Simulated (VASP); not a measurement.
# Ta3Si3N (P6/mmm) in VASP: single point with PBE

Aim: the single point of Ta3Si3N with PBE.

Everything below comes from runs of VASP 6.6.1. Logs are shortened: lines on timing, memory, paths and dates and some standing lists are left out, and cuts for length are marked.

## 1. The cell of the first run

Symmetry: P6/mmm, No. 191, hexagonal system. The conventional cell has a = 5.236 Å, b = 5.236 Å, c = 5.211 Å, α = 90.00°, β = 90.00°, γ = 120.00°. Within 3.4 Å of Ta (site symmetry mmm) lie 2 Si at 2.61 Å and 4 Ta at 2.62 Å and 2 N at 2.62 Å. Within 3.4 Å of Si (site symmetry mmm) lie 2 Ta at 2.61 Å and 4 Si at 2.62 Å. N (site symmetry 6/mmm) has 6 Ta at 2.62 Å within 3.5 Å.

The cell was generated, and may not be a known phase.

## 2. Single point, PBE, collinear spin

Input file INCAR:

```
PREC = Accurate
ENCUT = 520
EDIFF = 1E-6
ISMEAR = 0
SIGMA = 0.1
LREAL = False
LASPH = True
NELM = 150
ALGO = Normal
ISIF = 2
LWAVE = False
LCHARG = False
ISPIN = 2
MAGMOM = 1 1 1 0 0 0 0
LORBIT = 11
LMAXMIX = 4
GGA = PE
NBANDS = 38
```

Input file KPOINTS:

```
Automatic mesh
0
Gamma
  6 6 4
```

Input file POSCAR:

```
Ta3Si3N
1.0
    5.2361449887      0.0000000000      0.0000000000
   -2.6180724943      4.5346345781      0.0000000000
    0.0000000000      0.0000000000      5.2112846204
Ta Si N
3 3 1
Direct
    0.5000000000      0.0000000000      0.0000000000
    0.0000000000      0.5000000000      0.0000000000
    0.5000000000      0.5000000000      0.0000000000
    0.5000000000      0.0000000000      0.5000000000
    0.0000000000      0.5000000000      0.5000000000
    0.5000000000      0.5000000000      0.5000000000
    0.0000000000      0.0000000000      0.0000000000
```

Potentials or basis: VASP PAW PBE potentials, release 64 (Ta_pv, Si, N).

On the command line:

```
$ cat potpaw_PBE.64/Ta_pv/POTCAR potpaw_PBE.64/Si/POTCAR potpaw_PBE.64/N/POTCAR > POTCAR
$ mpirun -np 1 vasp_std > vasp.out
```

OUTCAR:

```text
PREC = Accurate
   ENCUT = 520
   EDIFF = 1E-6
   ISMEAR = 0
   LREAL = False
   LASPH = True
   NELM = 150
   ISIF = 2
   ISPIN = 2
   LORBIT = 11
   GGA = PE

 ion  position               nearest neighbor table
   1  0.500  0.000  0.000-   4 2.61   4 2.61   3 2.62   3 2.62   7 2.62   7 2.62   2 2.62   2 2.62

   2  0.000  0.500  0.000-   5 2.61   5 2.61   7 2.62   7 2.62   3 2.62   3 2.62   1 2.62   1 2.62

   3  0.500  0.500  0.000-   6 2.61   6 2.61   1 2.62   1 2.62   2 2.62   2 2.62   7 2.62   7 2.62

   4  0.500  0.000  0.500-   1 2.61   1 2.61   6 2.62   6 2.62   5 2.62   5 2.62
   5  0.000  0.500  0.500-   2 2.61   2 2.61   6 2.62   6 2.62   4 2.62   4 2.62
   6  0.500  0.500  0.500-   3 2.61   3 2.61   4 2.62   4 2.62   5 2.62   5 2.62
   7  0.000  0.000  0.000-   2 2.62   2 2.62   1 2.62   1 2.62   3 2.62   3 2.62

  LATTYP: Found a hexagonal cell.
 ALAT       =     5.2361449887
 C/A-ratio  =     0.9952521620

  Lattice vectors:

 A1 = (   5.2361449887,   0.0000000000,   0.0000000000)
 A2 = (  -2.6180724943,   4.5346345781,   0.0000000000)
 A3 = (   0.0000000000,   0.0000000000,   5.2112846204)

Analysis of symmetry for initial positions (statically):
=====================================================================
 Subroutine PRICEL returns:
 Original cell was already a primitive cell.

 Routine SETGRP: Setting up the symmetry group for a
 hexagonal supercell.

 Subroutine GETGRP returns: Found 24 space group operations
 (whereof 24 operations were pure point group operations)
 out of a pool of 24 trial point group operations.

The static configuration has the point symmetry D_6h.

Analysis of symmetry for dynamics (positions and initial velocities):
=====================================================================
 Subroutine PRICEL returns:
 Original cell was already a primitive cell.

 Routine SETGRP: Setting up the symmetry group for a
 hexagonal supercell.

 Subroutine GETGRP returns: Found 24 space group operations
 (whereof 24 operations were pure point group operations)
 out of a pool of 24 trial point group operations.

The dynamic configuration has the point symmetry D_6h.

Analysis of structural, dynamic, and magnetic symmetry:
=====================================================================
 Subroutine PRICEL returns:
 Original cell was already a primitive cell.

 Routine SETGRP: Setting up the symmetry group for a
 hexagonal supercell.

 Subroutine GETGRP returns: Found 24 space group operations
 (whereof 24 operations were pure point group operations)
 out of a pool of 24 trial point group operations.

The overall configuration has the point symmetry D_6h.

 Subroutine INISYM returns: Found 24 space group operations
 (whereof 24 operations are pure point group operations),
 and found     1 'primitive' translations

----------------------------------------------------------------------------------------

                                     Primitive cell

  volume of cell :     123.7368

  direct lattice vectors                    reciprocal lattice vectors
     5.236144989  0.000000000  0.000000000     0.190980197  0.110262468  0.000000000
    -2.618072494  4.534634578  0.000000000     0.000000000  0.220524936  0.000000000
     0.000000000  0.000000000  5.211284620     0.000000000  0.000000000  0.191891265

  length of vectors
     5.236144989  5.236144989  5.211284620     0.220524936  0.220524936  0.191891265

  position of ions in fractional coordinates (direct lattice)
     0.500000000  0.000000000  0.000000000
     1.000000000  0.500000000  0.000000000
     0.500000000  0.500000000  0.000000000
     0.500000000  0.000000000  0.500000000
     1.000000000  0.500000000  0.500000000
     0.500000000  0.500000000  0.500000000
     0.000000000  0.000000000  0.000000000

  ion indices of the primitive-cell ions
   primitive index   ion index
                 1           1
                 2           2
                 3           3
                 4           4
                 5           5
                 6           6
                 7           7

----------------------------------------------------------------------------------------

 KPOINTS: Automatic mesh

Automatic generation of k-mesh.
 Grid dimensions read from file:
 generate k-points for:    6    6    4

 Generating k-lattice:

  Cartesian coordinates                     Fractional coordinates (reciprocal lattice)
     0.031830033  0.018377078  0.000000000     0.166666667 -0.000000000  0.000000000
     0.000000000  0.036754156  0.000000000     0.000000000  0.166666667  0.000000000
     0.000000000  0.000000000  0.047972816     0.000000000  0.000000000  0.250000000

  Length of vectors
     0.036754156  0.036754156  0.047972816

  Shift w.r.t. Gamma in fractional coordinates (k-lattice)
     0.000000000  0.000000000  0.000000000

 Subroutine IBZKPT returns following result:
 ===========================================

 Found     21 irreducible k-points:

 Following reciprocal coordinates:
            Coordinates               Weight
  0.000000  0.000000  0.000000      1.000000
  0.166667  0.000000  0.000000      6.000000
  0.333333 -0.000000  0.000000      6.000000
  0.500000  0.000000  0.000000      3.000000
  0.166667  0.166667  0.000000      6.000000
  0.333333  0.166667  0.000000     12.000000
[... 13 lines left out ...]
  0.333333  0.166667  0.500000     12.000000
  0.333333  0.333333  0.500000      2.000000
   k-points           NKPTS =     21   k-points in BZ     NKDIM =     21   number of bands    NBANDS=     38
   number of dos      NEDOS =    301   number of ions     NIONS =      7
   total plane-waves  NPLWV =  64000
   dimension x,y,z NGX =    40 NGY =   40 NGZ =   40
   dimension x,y,z NGXF=    80 NGYF=   80 NGZF=   80
   ions per type =               3   3   1
   NGX,Y,Z   is equivalent  to a cutoff of  12.70, 12.70, 12.76 a.u.
   NGXF,Y,Z  is equivalent  to a cutoff of  25.40, 25.40, 25.52 a.u.
 SYSTEM =  unknown system
   PREC   = accura    normal or accurate (medium, high low for compatibility)
   ISTART =      0    job   : 0-new  1-cont  2-samecut
   ICHARG =      2    charge: 1-file 2-atom 10-const
   ISPIN  =      2    spin polarized calculation?
   LNONCOLLINEAR =      F non collinear calculations
   LSORBIT =      F    spin-orbit coupling
   LASPH  =      T    aspherical Exc in radial PAW
   ENCUT  =  520.0 eV  38.22 Ry    6.18 a.u.   9.74  9.74  9.69*2*pi/ulx,y,z
   NELM   =    150;   NELMIN=  2; NELMDL= -5     # of ELM steps
   EDIFF  = 0.1E-05   stopping-criterion for ELM
   LREAL  =      F    real-space projection
   EDIFFG = 0.1E-04   stopping-criterion for IOM
   NSW    =      0    number of steps for IOM
   IBRION =     -1    ionic relax: 0-MD 1-quasi-New 2-CG
   NFREE  =      0    steps in history (QN), initial steepest desc. (CG)
   ISIF   =      2    stress and relaxation
   ISYM   =      2    0-nonsym 1-usesym 2-fastsym
   POTIM  = 0.5000    time-step for ionic-motion
   TEBEG  =    0.0;   TEEND  =   0.0 temperature during run
   PSTRESS=    0.0 pullay stress
   NELECT =      50.0000    total number of electrons
   NUPDOWN=      -1.0000    fix difference up-down
   EMIN   =  10.00;   EMAX   =-10.00  energy-range for DOS
   EFERMI =   0.00;   METHOD = LEGACY
   ISMEAR =     0;   SIGMA  =   0.10  broadening in eV -4-tet -1-fermi 0-gaus
   EFERMI_NEDOS =   21; number of points for ismear=-14 and -15
   IALGO  =     38    algorithm
   IMIX   =      4    mixing-type and parameters
     AMIX     =   0.40;   BMIX     =  1.00
     AMIX_MAG =   1.60;   BMIX_MAG =  1.00
  volume/ion in A,a.u.               =      17.68       119.29
  Fermi-wavevector in a.u.,A,eV,Ry     =   1.210315  2.287165 19.930678  1.464864
  Thomas-Fermi vector in A             =   2.345866
   LORBIT       =     11    0 simple, 1 ext, 2 COOP (PROOUT), +10 PAW based schemes
   GGA     = PE    functional components
   LHFCALC =     F    Hartree Fock is set to
   AEXX    =    0.0000 exact exchange contribution
   IVDW    =     0    specifies the selected vdW correction
   LEPSILON=     F    determine dielectric tensor
   LRPA    =     F    only Hartree local field effects (RPA)
 spin polarized calculation
 Gauss-broadening in eV      SIGMA  =   0.10
  energy-cutoff  :      520.00
  volume of cell :      123.74
 maximum number of plane-waves:      3379
 NGX is ok and might be reduce to    40

 number of electron      49.9999993 magnetization       0.0069216

 Free energy of the ion-electron system (eV)
  ---------------------------------------------------
  ext. energy  EPLUGINS =         0.00000000
  ---------------------------------------------------
  free energy    TOTEN  =       -53.70863420 eV

  energy without entropy =      -53.68181108  energy(sigma->0) =      -53.69522264

 E-fermi :   5.6200     XC(G=0): -10.9377

 val. band max:        5.6031336082   @ k =   0.3333   0.1667   0.2500
 cond. band min:       5.6253412472   @ k =   0.3333   0.1667   0.0000
 fundamental gap:      0.0222076390
 Fermi energy:         5.6199885975

 spin component 1

 k-point     1 :       0.0000    0.0000    0.0000
  band No.  band energies     occupation
      1     -29.9562      1.00000
      2     -29.3219      1.00000
      3     -29.3219      1.00000
      4     -28.9353      1.00000
      5     -28.6268      1.00000
      6     -28.6268      1.00000
[... 29 lines left out ...]
     36       9.8602      0.00000
     37      10.1295      0.00000

 k-point     2 :       0.1667    0.0000    0.0000
  band No.  band energies     occupation
      1     -29.8556      1.00000
      2     -29.3036      1.00000
      3     -29.2493      1.00000
      4     -28.9176      1.00000
      5     -28.6455      1.00000
      6     -28.6269      1.00000
[... 29 lines left out ...]
     36       9.9694      0.00000
     37      10.0419      0.00000
[... 718 lines left out ...]
     36       9.6804      0.00000
     37      10.4456      0.00000

 k-point    21 :       0.3333    0.3333    0.5000
  band No.  band energies     occupation
      1     -29.1825      1.00000
      2     -29.1825      1.00000
      3     -29.1107      1.00000
      4     -28.7858      1.00000
      5     -28.7858      1.00000
      6     -28.6297      1.00000
[... 29 lines left out ...]
     36       9.9982      0.00000
     37      10.7456      0.00000
 Fermi energy:         5.6199885975

 spin component 2

 k-point     1 :       0.0000    0.0000    0.0000
  band No.  band energies     occupation
      1     -29.9546      1.00000
      2     -29.3211      1.00000
      3     -29.3211      1.00000
      4     -28.9347      1.00000
      5     -28.6262      1.00000
      6     -28.6262      1.00000
[... 29 lines left out ...]
     36       9.8613      0.00000
     37      10.1303      0.00000

 k-point     2 :       0.1667    0.0000    0.0000
  band No.  band energies     occupation
      1     -29.8540      1.00000
      2     -29.3029      1.00000
      3     -29.2486      1.00000
      4     -28.9169      1.00000
      5     -28.6449      1.00000
      6     -28.6263      1.00000
[... 29 lines left out ...]
     36       9.9706      0.00000
     37      10.0427      0.00000
[... 718 lines left out ...]
     36       9.6810      0.00000
     37      10.4460      0.00000

 k-point    21 :       0.3333    0.3333    0.5000
  band No.  band energies     occupation
      1     -29.1813      1.00000
      2     -29.1813      1.00000
      3     -29.1101      1.00000
      4     -28.7851      1.00000
      5     -28.7851      1.00000
      6     -28.6291      1.00000
[... 29 lines left out ...]
     36       9.9985      0.00000
     37      10.7459      0.00000
 [bands above 37 left out]

------------------------ aborting loop because EDIFF is reached ----------------------------------------

  FORCE on cell =-STRESS in cart. coord.  units (eV):
  Direction    XX          YY          ZZ          XY          YZ          ZX
  --------------------------------------------------------------------------------------
  -------------------------------------------------------------------------------------
  Total        0.1438889      0.1438889     -0.0074066      0.0000000      0.0000000      0.0000000
  in kB        1.8631121      1.8631121     -0.0959027      0.0000000      0.0000000      0.0000000
  external PRESSURE =       1.2101072 kB  Pullay stress =       0.0000000 kB

 VOLUME and BASIS-vectors are now :
 -----------------------------------------------------------------------------
  energy-cutoff  :      520.00
  volume of cell :      123.74
      direct lattice vectors                 reciprocal lattice vectors
     5.236144989  0.000000000  0.000000000     0.190980197  0.110262468  0.000000000
    -2.618072494  4.534634578  0.000000000     0.000000000  0.220524936  0.000000000
     0.000000000  0.000000000  5.211284620     0.000000000  0.000000000  0.191891265

 POSITION                                       TOTAL-FORCE (eV/Angst)
 -----------------------------------------------------------------------------------
      2.61807      0.00000      0.00000        -0.000000      0.000000      0.000000
     -1.30904      2.26732      0.00000        -0.000000      0.000000      0.000000
      1.30904      2.26732      0.00000         0.000000      0.000000      0.000000
      2.61807      0.00000      2.60564        -0.000000      0.000000      0.000000
     -1.30904      2.26732      2.60564         0.000000      0.000000      0.000000
      1.30904      2.26732      2.60564        -0.000000      0.000000      0.000000
      0.00000      0.00000      0.00000        -0.000000      0.000000      0.000000
 -----------------------------------------------------------------------------------
    total drift:                               -0.000000      0.000000     -0.000000

  FREE ENERGIE OF THE ION-ELECTRON SYSTEM (eV)
  ---------------------------------------------------
  free  energy   TOTEN  =       -53.7086342032 eV

  energy  without entropy=      -53.6818110765  energy(sigma->0) =      -53.69522264

 total charge

# of ion       s       p       d       tot
------------------------------------------
    1        0.380   6.123   2.551   9.054
    2        0.380   6.123   2.551   9.054
    3        0.380   6.123   2.551   9.054
    4        0.824   0.797   0.000   1.621
    5        0.824   0.797   0.000   1.621
    6        0.824   0.797   0.000   1.621
    7        1.259   2.168   0.000   3.427
--------------------------------------------------
tot          4.870  22.930   7.652  35.452

 magnetization (x)

# of ion       s       p       d       tot
------------------------------------------
    1        0.000   0.000   0.001   0.001
    2        0.000   0.000   0.001   0.001
    3        0.000   0.000   0.001   0.001
    4        0.000   0.000   0.000   0.000
    5        0.000   0.000   0.000   0.000
    6        0.000   0.000   0.000   0.000
    7       -0.000  -0.000   0.000  -0.000
--------------------------------------------------
tot          0.000   0.001   0.003   0.005
```

Run time: 3.7 min. Hardware: 1 thread of Intel Xeon 8481C, shared host; peak memory 0.37 GiB.

Results:

```yaml
Free_energy: -53.7086 eV
Pressure: 0.1 GPa
Band_gap_on_the_k_mesh: zero (filled and empty bands overlap)
Net_moment: 0.01 μB per cell
Valence_electrons_inside_the_program's_atomic_spheres: Ta 9.05; Si 1.62; N 3.43
```

Caveat: spin-orbit coupling is left out, which moves the levels of the heavy elements.

The gap in the log of VASP goes by the Fermi energy; the results here count the filled bands.